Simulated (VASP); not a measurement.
Os, 2 atoms in the cell. It takes space group Fd-3m (No. 227, cubic). The conventional cell has a = 5.517 Å, b = 5.517 Å, c = 5.517 Å, α = 90.00°, β = 90.00°, γ = 90.00°. Os (site symmetry -43m) has 4 Os at 2.39 Å within 3.2 Å. This isn't the form of Os at room conditions, which is hcp.

- Program: VASP 6.6.1
- Task: single point
- Functional: r2SCAN
- Potentials or basis: VASP PAW PBE potentials, release 64 (Os_sv_GW)
- Cutoff: 620 eV
- k mesh: 18 × 18 × 18
- Occupations: gaussian, width 0.1 eV
- Spin: no spin polarisation
- Dipole correction: no
- Further INCAR settings: ALGO = Normal; EDIFF = 1e-06; NBANDS = 23

Potentials or basis: VASP PAW PBE potentials, release 64 (Os_sv_GW).

Run with:

```sh
$ cat potpaw_PBE.64/Os_sv_GW/POTCAR > POTCAR
$ cp INCAR.step1 INCAR
$ mpirun -np 1 vasp_std > vasp.out
$ cp INCAR.step2 INCAR
$ mpirun -np 1 vasp_std > vasp.out
```

Hardware: 1 thread of Intel(R) Xeon(R) Platinum 8259CL CPU @ 2.50GHz (Skylake/Cascade Lake), with other jobs on the host.

Question: Estimate the wall time of this run.

Answer: Run time: 12 min on 1 thread of Intel(R) Xeon(R) Platinum 8259CL CPU @ 2.50GHz (Skylake/Cascade Lake), with other jobs on the host, peak memory 0.34 GiB. Counts: k points 195.
